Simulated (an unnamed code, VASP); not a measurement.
**One calculation of Ta, two programs**

```xyz
1
Lattice="0.0000 2.0697 2.0697 2.0697 0.0000 2.0697 2.0697 2.0697 0.0000" Properties=species:S:1:pos:R:3 pbc="T T T"
Ta    0.0000    0.0000    0.0000
```

Alike in both runs: task relaxation of cell and atoms; functional LDA; k mesh 17 × 17 × 17; occupations fermi-dirac, width 0.05 eV; non-collinear spin, spin-orbit coupling.

```csv
,VASP,unnamed code
version,VASP 6.6.1,unnamed code
potentials or method,"VASP PAW LDA potentials, release 64 (Ta_pv), cutoff 600 eV",all-electron LAPW
```

|  | VASP | unnamed code | unnamed code less VASP |
| --- | --- | --- | --- |
| relaxed volume (Å³/atom) | 17.78 | 17.72 | -0.058 |
| relaxed length of the cell vector where the two differ most in proportion (Å) | 2.930 | 2.926 | -0.0032 |

LDA's correlation is that of Perdew and Zunger in VASP and of Perdew and Wang (1992) in the unnamed code. The unnamed code ran all-electron here, and VASP with PAW potentials.

How long it took:

|  | VASP | unnamed code |
| --- | --- | --- |
| wall time | not given | 295 s |
| run on | 1 core | 2 threads |
| processor | Intel Xeon 8259CL | Intel Xeon Platinum 8259CL (Skylake/Cascade Lake) |
| launch command | `mpirun -np 1 vasp_ncl > vasp.out` | `dft run input.yaml --threads 2 --pin off --max-ram 5120MiB --backend cpu --events-out ev --progress --plain --runs-dir out` |

Each run was timed once on a host shared with other jobs, which can slow it. The unnamed code's time covers its whole relaxation, of 4 steps. The unnamed code was a development build.
